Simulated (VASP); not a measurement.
Here is a VASP 6.6.1 calculation.

Contents of INCAR:

```
PREC = Accurate ; ENCUT = 500
EDIFF = 1E-8 ; ISMEAR = 0
SIGMA = 0.01 ; LREAL = False
LASPH = True ; NELM = 120
ALGO = Normal ; ISIF = 2
LWAVE = False ; LCHARG = False
GGA = PE ; NBANDS = 16
IBRION = 8 ; NSW = 1
LEPSILON = True ; GGA_COMPAT = False
```

The input KPOINTS:

```
regular mesh
0
Gamma
  8 8 8
```

Contents of POSCAR:

```
CdS
1.0
    0.0000000000      2.9630920216      2.9630920216
    2.9630920216      0.0000000000      2.9630920216
    2.9630920216      2.9630920216      0.0000000000
Cd S
1 1
Direct
    0.0000000000      0.0000000000      0.0000000000
    0.2500000000      0.2500000000      0.2500000000
```

Potentials or basis: VASP PAW PBE potentials, release 64 (Cd, S).

The run is started by

```sh
$ cat potpaw_PBE.64/Cd/POTCAR potpaw_PBE.64/S/POTCAR > POTCAR
$ mpirun -np 1 vasp_std > vasp.out
```

**Question.** Predict the electronic dielectric tensor (diagonal).

**Answer.** 6.69.

**Question.** Predict the Born charges (mean of the diagonal).

**Answer.** Cd +2.26; S -2.26 e.

**Question.** Predict the highest phonon frequency at Γ, LO-TO splitting left out.

**Answer.** 219 cm⁻¹.

Electronic dielectric tensor:
```
6.69 0.00 0.00
0.00 6.69 0.00
0.00 0.00 6.69
```

Timing: the PBE phonon run behind this took 3.8 min (wall time) on one MPI rank of Intel Xeon 8481C. The host was shared with other jobs, which can slow a run.
